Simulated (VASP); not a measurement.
Set up this calculation in VASP 6.6.1, as the native input.

```yaml
Task: single point
Functional: BLYP
Potentials_or_basis: VASP PAW PBE potentials, release 64 (Hf_pv, B)
Cutoff: 500 eV
k_mesh: 2 × 2 × 2
Occupations: gaussian, width 0.1 eV
Spin: no spin polarisation
Dipole_correction: no
Further_INCAR_settings: ALGO = Normal; EDIFF = 1e-06; NBANDS = 14
```

The structure of HfB lies in POSCAR:

```
HfB
1.0
   -0.1972685812      2.4099278694      2.3628527914
    2.2484001702     -0.0462373029      2.2118215132
    2.2659846433      2.2764810644     -0.0638217761
Hf B
1 1
Direct
    0.5000000000      0.5000000000      0.5000000000
    0.0000000000      0.0000000000      0.0000000000
```

These files were run (other wordings do the same):

INCAR

```
SYSTEM = HfB
PREC = Accurate
ENCUT = 500
EDIFF = 1E-6
ISMEAR = 0
SIGMA = 0.1
LREAL = .FALSE.
LASPH = .TRUE.
NELM = 120
ALGO = Normal
ISIF = 2
LWAVE = .FALSE.
LCHARG = .TRUE.
GGA = B5
ALDAX = 1.0
AGGAX = 1.0
AGGAC = 1.0
ALDAC = 0.0
LELF = .TRUE.
LVHAR = .TRUE.
NBANDS = 14
GGA_COMPAT = .FALSE.
```

KPOINTS

```
Automatic mesh
0
G
  2 2 2
  0 0 0
```

Potentials or basis: VASP PAW PBE potentials, release 64 (Hf_pv, B).

Launch:

```sh
$ cat potpaw_PBE.64/Hf_pv/POTCAR potpaw_PBE.64/B/POTCAR > POTCAR
$ mpirun -np 1 vasp_std > vasp.out
```

It gave:

```json
{
 "Pressure": "21.9 GPa"
}
```

Caveat: the k points lie up to 1.18 Å⁻¹ apart; the PAW data sets were made with another functional, which shifts forces and pressure a little.

Run time: 14 s on 1 thread of Intel(R) Xeon(R) Platinum 8375C CPU @ 2.90GHz (Ice Lake) (shared host), peak memory 0.13 GiB.
